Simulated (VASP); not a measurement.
# Co (Fd-3m) in VASP: notebook

Co is run at these levels: r2SCAN; tasks: single point.

All numbers are computed with VASP 6.6.1; they aren't measurements. Logs are shortened: lines on timing, memory, paths and dates and some standing lists are left out, and cuts for length are marked.

## (1) The cell of the first run

It takes space group Fd-3m (No. 227, cubic). Conventional cell: a = 5.035 Å, b = 5.035 Å, c = 5.035 Å, α = 90.00°, β = 90.00°, γ = 90.00°. Co (site symmetry -43m) has 4 Co at 2.18 Å within 2.9 Å.

This isn't the form of Co at room conditions, which is hcp.

## (2) Single point, r2SCAN, collinear spin, ferromagnetic start

POSCAR reads:

```
Co
1.0
    0.0000000000      2.5172988839      2.5172988839
    2.5172988839      0.0000000000      2.5172988839
    2.5172988839      2.5172988839      0.0000000000
Co
2
Direct
    0.1250000000      0.1250000000      0.1250000000
    0.8750000000      0.8750000000      0.8750000000
```

INCAR.step1 reads:

```
SYSTEM = Co
ALGO = Normal
EDIFF = 1E-4
ENCUT = 520
GGA = PE
ISMEAR = -1
ISPIN = 2
LASPH = .TRUE.
LCHARG = .FALSE.
LMAXMIX = 4
LREAL = .FALSE.
LWAVE = .TRUE.
MAGMOM = 1.7 1.7
NBANDS = 20
NELM = 150
PREC = Accurate
SIGMA = 0.05
```

INCAR.step2 reads:

```
SYSTEM = Co
ALGO = Normal
EDIFF = 1E-6
ENCUT = 520
ISIF = 2
ISMEAR = -1
ISPIN = 2
ISTART = 1
LASPH = .TRUE.
LCHARG = .TRUE.
LELF = .TRUE.
LMAXMIX = 4
LMIXTAU = .TRUE.
LORBIT = 11
LREAL = .FALSE.
LVHAR = .TRUE.
LWAVE = .FALSE.
MAGMOM = 1.7 1.7
METAGGA = R2SCAN
NBANDS = 20
NELM = 150
PREC = Accurate
SIGMA = 0.05
```

KPOINTS reads:

```
k-points
0
G
  11 11 11
  0 0 0
```

Potentials or basis: VASP PAW PBE potentials, release 64 (Co).

On the command line:

```console
> cat potpaw_PBE.64/Co/POTCAR > POTCAR
> cp INCAR.step1 INCAR
> mpirun -np 1 vasp_std > vasp.out
> cp INCAR.step2 INCAR
> mpirun -np 1 vasp_std > vasp.out
```

OUTCAR:

```text
SYSTEM = Co
   EDIFF = 1E-6
   ENCUT = 520
   ISIF = 2
   ISMEAR = -1
   ISPIN = 2
   ISTART = 1
   LASPH = .TRUE.
   LORBIT = 11
   LREAL = .FALSE.
   METAGGA = R2SCAN
   NELM = 150
   PREC = Accurate

 ion  position               nearest neighbor table
   1  0.125  0.125  0.125-   2 2.18   2 2.18   2 2.18   2 2.18
   2  0.875  0.875  0.875-   1 2.18   1 2.18   1 2.18   1 2.18

  LATTYP: Found a face centered cubic cell.
 ALAT       =     5.0345977678

  Lattice vectors:

 A1 = (   0.0000000000,   2.5172988839,   2.5172988839)
 A2 = (   2.5172988839,   0.0000000000,   2.5172988839)
 A3 = (   2.5172988839,   2.5172988839,   0.0000000000)

Analysis of symmetry for initial positions (statically):
=====================================================================
 Subroutine PRICEL returns:
 Original cell was already a primitive cell.

 Routine SETGRP: Setting up the symmetry group for a
 face centered cubic supercell.

 Subroutine GETGRP returns: Found 48 space group operations
 (whereof 12 operations were pure point group operations)
 out of a pool of 48 trial point group operations.

The static configuration has the point symmetry D_3d.
 The point group associated with its full space group is O_h .

Analysis of symmetry for dynamics (positions and initial velocities):
=====================================================================
 Subroutine PRICEL returns:
 Original cell was already a primitive cell.

 Routine SETGRP: Setting up the symmetry group for a
 face centered cubic supercell.

 Subroutine GETGRP returns: Found 48 space group operations
 (whereof 12 operations were pure point group operations)
 out of a pool of 48 trial point group operations.

The dynamic configuration has the point symmetry D_3d.
 The point group associated with its full space group is O_h .

Analysis of structural, dynamic, and magnetic symmetry:
=====================================================================
 Subroutine PRICEL returns:
 Original cell was already a primitive cell.

 Routine SETGRP: Setting up the symmetry group for a
 face centered cubic supercell.

 Subroutine GETGRP returns: Found 48 space group operations
 (whereof 12 operations were pure point group operations)
 out of a pool of 48 trial point group operations.

The overall configuration has the point symmetry D_3d.
 The point group associated with its full space group is O_h .

 Subroutine INISYM returns: Found 48 space group operations
 (whereof 12 operations are pure point group operations),
 and found     1 'primitive' translations

----------------------------------------------------------------------------------------

                                     Primitive cell

  volume of cell :      31.9032

  direct lattice vectors                    reciprocal lattice vectors
     0.000000000  2.517298884  2.517298884    -0.198625600  0.198625600  0.198625600
     2.517298884  0.000000000  2.517298884     0.198625600 -0.198625600  0.198625600
     2.517298884  2.517298884  0.000000000     0.198625600  0.198625600 -0.198625600

  length of vectors
     3.559998222  3.559998222  3.559998222     0.344029630  0.344029630  0.344029630

  position of ions in fractional coordinates (direct lattice)
     0.125000000  0.125000000  0.125000000
     0.875000000  0.875000000  0.875000000

  ion indices of the primitive-cell ions
   primitive index   ion index
                 1           1
                 2           2

----------------------------------------------------------------------------------------

 KPOINTS: k-points

Automatic generation of k-mesh.
 Grid dimensions read from file:
 generate k-points for:   11   11   11

 Generating k-lattice:

  Cartesian coordinates                     Fractional coordinates (reciprocal lattice)
    -0.018056873  0.018056873  0.018056873     0.090909091  0.000000000  0.000000000
     0.018056873 -0.018056873  0.018056873     0.000000000  0.090909091  0.000000000
     0.018056873  0.018056873 -0.018056873     0.000000000  0.000000000  0.090909091

  Length of vectors
     0.031275421  0.031275421  0.031275421

  Shift w.r.t. Gamma in fractional coordinates (k-lattice)
     0.000000000  0.000000000  0.000000000

 Subroutine IBZKPT returns following result:
 ===========================================

 Found     56 irreducible k-points:

 Following reciprocal coordinates:
            Coordinates               Weight
  0.000000  0.000000  0.000000      1.000000
  0.090909  0.000000  0.000000      8.000000
  0.181818  0.000000  0.000000      8.000000
  0.272727  0.000000  0.000000      8.000000
  0.363636  0.000000  0.000000      8.000000
  0.454545  0.000000  0.000000      8.000000
[... 16 lines left out ...]
 -0.272727  0.181818  0.000000     24.000000
 -0.181818  0.181818  0.000000     12.000000
 [... further k-points ...]
   k-points           NKPTS =     56   k-points in BZ     NKDIM =     56   number of bands    NBANDS=     20
   number of dos      NEDOS =    301   number of ions     NIONS =      2
   total plane-waves  NPLWV =  21952
   dimension x,y,z NGX =    28 NGY =   28 NGZ =   28
   dimension x,y,z NGXF=    56 NGYF=   56 NGZF=   56
   ions per type =               2
   NGX,Y,Z   is equivalent  to a cutoff of  13.08, 13.08, 13.08 a.u.
   NGXF,Y,Z  is equivalent  to a cutoff of  26.15, 26.15, 26.15 a.u.
 SYSTEM =  Co
   PREC   = accura    normal or accurate (medium, high low for compatibility)
   ISTART =      1    job   : 0-new  1-cont  2-samecut
   ICHARG =      0    charge: 1-file 2-atom 10-const
   ISPIN  =      2    spin polarized calculation?
   LNONCOLLINEAR =      F non collinear calculations
   LSORBIT =      F    spin-orbit coupling
   LASPH  =      T    aspherical Exc in radial PAW
   ENCUT  =  520.0 eV  38.22 Ry    6.18 a.u.   6.62  6.62  6.62*2*pi/ulx,y,z
   NELM   =    150;   NELMIN=  2; NELMDL=  0     # of ELM steps
   EDIFF  = 0.1E-05   stopping-criterion for ELM
   LREAL  =      F    real-space projection
   EDIFFG = 0.1E-04   stopping-criterion for IOM
   NSW    =      0    number of steps for IOM
   IBRION =     -1    ionic relax: 0-MD 1-quasi-New 2-CG
   NFREE  =      0    steps in history (QN), initial steepest desc. (CG)
   ISIF   =      2    stress and relaxation
   ISYM   =      2    0-nonsym 1-usesym 2-fastsym
   POTIM  = 0.5000    time-step for ionic-motion
   TEBEG  =    0.0;   TEEND  =   0.0 temperature during run
   PSTRESS=    0.0 pullay stress
   NELECT =      18.0000    total number of electrons
   NUPDOWN=      -1.0000    fix difference up-down
   EMIN   =  10.00;   EMAX   =-10.00  energy-range for DOS
   EFERMI =   0.00;   METHOD = LEGACY
   ISMEAR =    -1;   SIGMA  =   0.05  broadening in eV -4-tet -1-fermi 0-gaus
   EFERMI_NEDOS =   21; number of points for ismear=-14 and -15
   IALGO  =     38    algorithm
   IMIX   =      4    mixing-type and parameters
     AMIX     =   0.40;   BMIX     =  1.00
     AMIX_MAG =   1.60;   BMIX_MAG =  1.00
  volume/ion in A,a.u.               =      15.95       107.65
  Fermi-wavevector in a.u.,A,eV,Ry     =   1.352760  2.556347 24.898127  1.829961
  Thomas-Fermi vector in A             =   2.480072
   LORBIT       =     11    0 simple, 1 ext, 2 COOP (PROOUT), +10 PAW based schemes
   METAGGA = R2SCAN    functional components
   LHFCALC =     F    Hartree Fock is set to
   AEXX    =    0.0000 exact exchange contribution
   IVDW    =     0    specifies the selected vdW correction
   LEPSILON=     F    determine dielectric tensor
   LRPA    =     F    only Hartree local field effects (RPA)
 spin polarized calculation
  energy-cutoff  :      520.00
  volume of cell :       31.90
 maximum number of plane-waves:       881
   NGX = 13   NGY = 13   NGZ = 13

 number of electron      18.0000010 magnetization       3.6599346

 Free energy of the ion-electron system (eV)
  ---------------------------------------------------
  ext. energy  EPLUGINS =         0.00000000
  ---------------------------------------------------
  free energy    TOTEN  =       -23.79053456 eV

  energy without entropy =      -23.77659417  energy(sigma->0) =      -23.78356437

 E-fermi :   5.6637     XC(G=0): -11.7716

 val. band max:        5.6604686528   @ k =  -0.0909   0.0909   0.0000
 cond. band min:       5.6695785333   @ k =  -0.3636   0.3636   0.0909
 fundamental gap:      0.0091098805
 Fermi energy:         5.6636658713

 spin component 1

 k-point     1 :       0.0000    0.0000    0.0000
  band No.  band energies     occupation
      1      -1.2811      1.00000
      2       1.4308      1.00000
      3       1.4308      1.00000
      4       1.7180      1.00000
      5       1.7181      1.00000
      6       1.7181      1.00000
[... 12 lines left out ...]
     19      21.6057      0.00000
     20      23.4282      0.00000

 k-point     2 :       0.0909    0.0000    0.0000
  band No.  band energies     occupation
      1      -1.1222      1.00000
      2       1.3875      1.00000
      3       1.3876      1.00000
      4       1.7262      1.00000
      5       1.7933      1.00000
      6       1.7933      1.00000
[... 12 lines left out ...]
     19      22.6190      0.00000
     20      22.6199      0.00000
[... 465 lines left out ...]
      3       1.5765      1.00000
      4       1.7150      1.00000
      5       1.9478      1.00000
      6       2.2734      1.00000
[... 12 lines left out ...]
     19      23.5228      0.00000
     20      25.6177      0.00000

 k-point    24 :      -0.1818    0.1818    0.0000
  band No.  band energies     occupation
      1       0.2629      1.00000
      2       1.2075      1.00000
      3       1.5343      1.00000
      4       1.7005      1.00000
      5       1.9103      1.00000
      6       2.2113      1.00000
[... 12 lines left out ...]
     19      22.0149      0.00000
     20      25.4533      0.00000

 [... further k-points ...]

 spin component 2

 k-point     1 :       0.0000    0.0000    0.0000
  band No.  band energies     occupation
      1      -1.4394      1.00000
      2       3.6199      1.00000
      3       3.6200      1.00000
      4       3.6200      1.00000
      5       3.9326      1.00000
      6       3.9326      1.00000
[... 12 lines left out ...]
     19      21.8307      0.00000
     20      23.7296      0.00000

 k-point     2 :       0.0909    0.0000    0.0000
  band No.  band energies     occupation
      1      -1.2774      1.00000
      2       3.5597      1.00000
      3       3.5598      1.00000
      4       3.6297      1.00000
      5       4.0338      1.00000
      6       4.0338      1.00000
[... 12 lines left out ...]
     19      23.0155      0.00000
     20      23.0161      0.00000
[... 465 lines left out ...]
      3       3.5826      1.00000
      4       3.7228      1.00000
      5       4.0399      1.00000
      6       4.5986      1.00000
[... 12 lines left out ...]
     19      24.1664      0.00000
     20      26.2111      0.00000

 k-point    24 :      -0.1818    0.1818    0.0000
  band No.  band energies     occupation
      1       0.2063      1.00000
      2       3.3445      1.00000
      3       3.6179      1.00000
      4       3.6955      1.00000
      5       4.1448      1.00000
      6       4.5135      1.00000
[... 12 lines left out ...]
     19      22.9429      0.00000
     20      25.9160      0.00000

 [... further k-points ...]

------------------------ aborting loop because EDIFF is reached ----------------------------------------

  FORCE on cell =-STRESS in cart. coord.  units (eV):
  Direction    XX          YY          ZZ          XY          YZ          ZX
  --------------------------------------------------------------------------------------
  -------------------------------------------------------------------------------------
  Total       -0.1041595     -0.1041595     -0.1041595     -0.0000000      0.0000000      0.0000000
  in kB       -5.2308828     -5.2308828     -5.2308828     -0.0000000      0.0000000      0.0000000
  external PRESSURE =      -5.2308828 kB  Pullay stress =       0.0000000 kB

 VOLUME and BASIS-vectors are now :
 -----------------------------------------------------------------------------
  energy-cutoff  :      520.00
  volume of cell :       31.90
      direct lattice vectors                 reciprocal lattice vectors
     0.000000000  2.517298884  2.517298884    -0.198625600  0.198625600  0.198625600
     2.517298884  0.000000000  2.517298884     0.198625600 -0.198625600  0.198625600
     2.517298884  2.517298884  0.000000000     0.198625600  0.198625600 -0.198625600

 POSITION                                       TOTAL-FORCE (eV/Angst)
 -----------------------------------------------------------------------------------
      0.62932      0.62932      0.62932        -0.000000     -0.000000      0.000000
      4.40527      4.40527      4.40527         0.000000      0.000000     -0.000000
 -----------------------------------------------------------------------------------
    total drift:                                0.000000      0.000000     -0.000000

  FREE ENERGIE OF THE ION-ELECTRON SYSTEM (eV)
  ---------------------------------------------------
  free  energy   TOTEN  =       -23.7905345621 eV

  energy  without entropy=      -23.7765941746  energy(sigma->0) =      -23.78356437

 total charge

# of ion       s       p       d       tot
------------------------------------------
    1        0.567   0.392   7.299   8.257
    2        0.567   0.392   7.299   8.257
--------------------------------------------------
tot          1.134   0.784  14.597  16.515

 magnetization (x)

# of ion       s       p       d       tot
------------------------------------------
    1       -0.041  -0.039   1.920   1.840
    2       -0.041  -0.039   1.920   1.840
--------------------------------------------------
tot         -0.083  -0.078   3.840   3.680
```

Wall time 4.5 min (1 thread of Intel Xeon Platinum 8259CL at 2.50GHz (Skylake/Cascade Lake), shared host); peak memory 0.21 GiB.

What came out:

```
Free energy                                           : -23.7905 eV
Pressure                                              : -0.5 GPa
Net moment                                            : 3.66 μB per cell
Site moments                                          : Co +1.84 μB
Valence electrons inside the program's atomic spheres : Co 8.26
```

Caveat: the PAW data sets were made with another functional, which shifts forces and pressure a little.

## (3) Single point, r2SCAN, collinear spin, ferromagnetic start (14.04 Å³/atom)

This run uses another cell than the first one, of 14.04 Å³/atom.

POSCAR reads:

```
Co
1.0
    0.0000000000      2.4122871717      2.4122871717
    2.4122871717      0.0000000000      2.4122871717
    2.4122871717      2.4122871717      0.0000000000
Co
2
Direct
    0.1250000000      0.1250000000      0.1250000000
    0.8750000000      0.8750000000      0.8750000000
```

INCAR.step1 reads:

```
  PREC = Accurate
  ENCUT = 520
  ISMEAR = -1
  SIGMA = 0.05
  LREAL = False
  LASPH = True
  NELM = 150
  ISPIN = 2
  MAGMOM = 1.917 1.917
  LMAXMIX = 4
  NBANDS = 20
  GGA = PE
  ALGO = Normal
  EDIFF = 1E-4
  LWAVE = True
  LCHARG = False
```

INCAR.step2 reads:

```
  PREC = Accurate
  ENCUT = 520
  EDIFF = 1E-6
  ISMEAR = -1
  SIGMA = 0.05
  LREAL = False
  LASPH = True
  NELM = 150
  ALGO = Normal
  ISIF = 2
  LWAVE = False
  LCHARG = True
  ISPIN = 2
  MAGMOM = 1.917 1.917
  LORBIT = 11
  LMAXMIX = 4
  METAGGA = R2SCAN
  LMIXTAU = True
  LELF = True
  LVHAR = True
  NBANDS = 20
  ISTART = 1
```

KPOINTS reads:

```
Automatic mesh
0
Gamma
  12 12 12
```

Potentials or basis: VASP PAW PBE potentials, release 64 (Co).

On the command line:

```console
> cat potpaw_PBE.64/Co/POTCAR > POTCAR
> cp INCAR.step1 INCAR
> mpirun -np 1 vasp_std > vasp.out
> cp INCAR.step2 INCAR
> mpirun -np 1 vasp_std > vasp.out
```

It took 12 min on 1 thread of Intel Xeon Platinum 8259CL at 2.50GHz (Skylake/Cascade Lake), shared host; peak memory 0.22 GiB.

It converged, with:

```yaml
Free_energy: -23.1218 eV
Pressure: 1.7 GPa
Band_gap_on_the_k_mesh: zero (filled and empty bands overlap)
Net_moment: 0.00 μB per cell
Valence_electrons_inside_the_program's_atomic_spheres: Co 8.48
```

Levels at points of the mesh, in eV from the Fermi level:
Spin up:
```tsv
k point	band 6	band 7	band 8	band 9	band 10	band 11	band 12	band 13
(0.00, 0.00, 0.00)	-3.23	-1.15	-1.15	-1.15	0.27	0.27	14.36	14.36
(0.50, 0.00, 0.00)	-3.23	-1.69	-0.71	-0.71	0.09	0.09	1.68	10.58
(0.50, 0.50, 0.00)	-2.22	-1.54	-1.54	0.29	0.29	2.06	2.06	5.23
```
Spin down:
| k point | band 7 | band 8 | band 9 | band 10 | band 11 | band 12 |
| --- | --- | --- | --- | --- | --- | --- |
| (0.00, 0.00, 0.00) | -1.15 | -1.15 | -1.15 | 0.26 | 0.26 | 14.36 |
| (0.50, 0.00, 0.00) | -1.69 | -0.71 | -0.71 | 0.09 | 0.09 | 1.68 |
| (0.50, 0.50, 0.00) | -1.54 | -1.54 | 0.29 | 0.29 | 2.06 | 2.06 |

Caveat: the moments typed at the start vanished in this run; the PAW data sets were made with another functional, which shifts forces and pressure a little.

The gap in the log of VASP goes by the Fermi energy; the results here count the filled bands.